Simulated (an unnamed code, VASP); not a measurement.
One calculation of Sb3Au, two programs

INCAR

```
SYSTEM = Sb3Au
  PREC = Accurate
  ENCUT = 400
  EDIFF = 1E-8
  ISMEAR = -1
  SIGMA = 0.05
  LREAL = .FALSE.
  LASPH = .TRUE.
  NELM = 120
  ALGO = Normal
  ISIF = 2
  LWAVE = .FALSE.
  LCHARG = .FALSE.
  LEFG = .TRUE.
  NBANDS = 21
  GGA_COMPAT = .FALSE.
```

The input KPOINTS:

```
regular mesh
0
G
  10 10 10
  0 0 0
```

File POSCAR:

```
Sb3Au
1.0
   -3.1008000000      3.1008000000      3.0400000000
    3.1008000000     -3.1008000000      3.0400000000
    3.1008000000      3.1008000000     -3.0400000000
Sb Au
3 1
Direct
    0.0000000000      0.5000000000      0.5000000000
    0.5000000000      0.0000000000      0.5000000000
    0.5000000000      0.5000000000      0.0000000000
    0.0000000000      0.0000000000      0.0000000000
```

Input for the unnamed code:

```yaml
crystal:
  lattice:
    - [-3.1008, 3.1008, 3.04]
    - [3.1008, -3.1008, 3.04]
    - [3.1008, 3.1008, -3.04]
  atoms:
    - { symbol: Sb, position: [0.0, 0.5, 0.5] }
    - { symbol: Sb, position: [0.5, 0.0, 0.5] }
    - { symbol: Sb, position: [0.5, 0.5, 0.0] }
    - { symbol: Au, position: [0.0, 0.0, 0.0] }
kpoints:
  mp_grid: { grid: [10, 10, 10] }
scf:
  occupations: { method: fermi_dirac, width: 0.05 }
hamiltonian:
  xc: lda
  pseudopotentials: { kind: all_electron, datasets: crystal }
output:
  forces: true
  stress: true
  eigenvalues: true
  efg: { contact_densities: true }
```

Change from the starting cell: equal xx and yy strain of +2 %, crystal datasets.

Alike in both runs: task electric field gradients; functional LDA; k mesh 10 × 10 × 10; occupations fermi-dirac, width 0.05 eV; no spin polarisation.

|  | VASP | unnamed code |
| --- | --- | --- |
| version | VASP 6.6.1 | unnamed code |
| potentials or method | VASP PAW LDA potentials, release 64 (Sb, Au), cutoff 400 eV | all-electron PAW with datasets made for the crystal, scalar-relativistic |

The unnamed code gave:

```
pressure (GPa)                                                : -9.2
traceless stress, the component that is largest in VASP (GPa) : 0.76
size of Vzz on the site where it differs most (V/Å²)          : 10.3
```

Problem. Which values does VASP return?

Solution. Pressure (GPa): -9.2; traceless stress, the component that is largest in VASP (GPa): 0.78; size of Vzz on the site where it differs most (V/Å²): 20.6.

LDA's correlation is that of Perdew and Zunger in VASP and of Perdew and Wang (1992) in the unnamed code. The unnamed code ran all-electron here, and VASP with PAW potentials.

Neither program's run includes spin-orbit coupling.

Cost of the runs:

|  | unnamed code | VASP |
| --- | --- | --- |
| wall time | 28 s | not given |
| run on | 1 thread | 1 core |
| processor | Arm Neoverse V1 | Intel Xeon 8259CL |
| launch command | `dft run input.yaml --threads 1 --pin off --max-ram 4096MiB --backend cpu --events-out ev --progress --plain --runs-dir out` | `mpirun -np 1 vasp_std > vasp.out` |

Each time is that of a single run on a shared host, so it is rough. A time includes anything else that the run computed. The unnamed code was a development build. These times show the scale of the cost.
